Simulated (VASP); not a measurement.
A run of VASP 6.6.1 is set up as follows.

File POSCAR:

```
Sb3Pb
1.0
    6.7711340000      0.0000000000      0.0000000000
   -3.3855670000      5.8639740000      0.0000000000
    0.0000000000      0.0000000000      5.8422900000
Sb Pb
6 2
Direct
    0.3226960000      0.1613480000      0.7500000000
    0.8386520000      0.1613480000      0.7500000000
    0.8386520000      0.6773040000      0.7500000000
    0.6773040000      0.8386520000      0.2500000000
    0.1613480000      0.8386520000      0.2500000000
    0.1613480000      0.3226960000      0.2500000000
    0.6666666667      0.3333333333      0.2500000000
    0.3333333333      0.6666666667      0.7500000000
```

Contents of INCAR.step1:

```
  ALGO = Normal
  EDIFF = 1E-5
  ENCUT = 550
  GGA = PE
  GGA_COMPAT = False
  ISMEAR = -1
  LASPH = True
  LCHARG = False
  LREAL = False
  LWAVE = True
  NBANDS = 39
  NELM = 120
  PREC = Accurate
  SIGMA = 0.05
```

Contents of INCAR.step2:

```
  ALGO = Normal
  EDIFF = 1E-6
  ENCUT = 550
  GGA_COMPAT = False
  ISIF = 2
  ISMEAR = -1
  ISTART = 1
  IVDW = 12
  LASPH = True
  LCHARG = False
  LMIXTAU = True
  LREAL = False
  LWAVE = False
  METAGGA = R2SCAN
  NBANDS = 39
  NELM = 120
  PREC = Accurate
  SIGMA = 0.05
  VDW_A1 = 0.49484001
  VDW_A2 = 5.73083694
  VDW_S6 = 1.0
  VDW_S8 = 0.78981345
```

File KPOINTS:

```
k-points
0
Gamma
  3 3 3
```

Potentials or basis: VASP PAW PBE potentials, release 64 (Sb, Pb_d).

Launch:

```console
$ cat potpaw_PBE.64/Sb/POTCAR potpaw_PBE.64/Pb_d/POTCAR > POTCAR
$ cp INCAR.step1 INCAR
$ mpirun -np 1 vasp_std > vasp.out
$ cp INCAR.step2 INCAR
$ mpirun -np 1 vasp_std > vasp.out
```

(1) What does it give for the dispersion energy per atom?

(2) What does it give for the largest force?

## Answers

(1) -0.223 eV.

(2) 0.133 eV/Å.

Caveat: the PAW data sets were made with another functional, which shifts forces and pressure a little.

Timing: the r2SCAN+D3(BJ) single point behind this (8 atoms in its input) took 6.5 min on one MPI rank of Intel Xeon 8481C. The host was shared with other jobs.
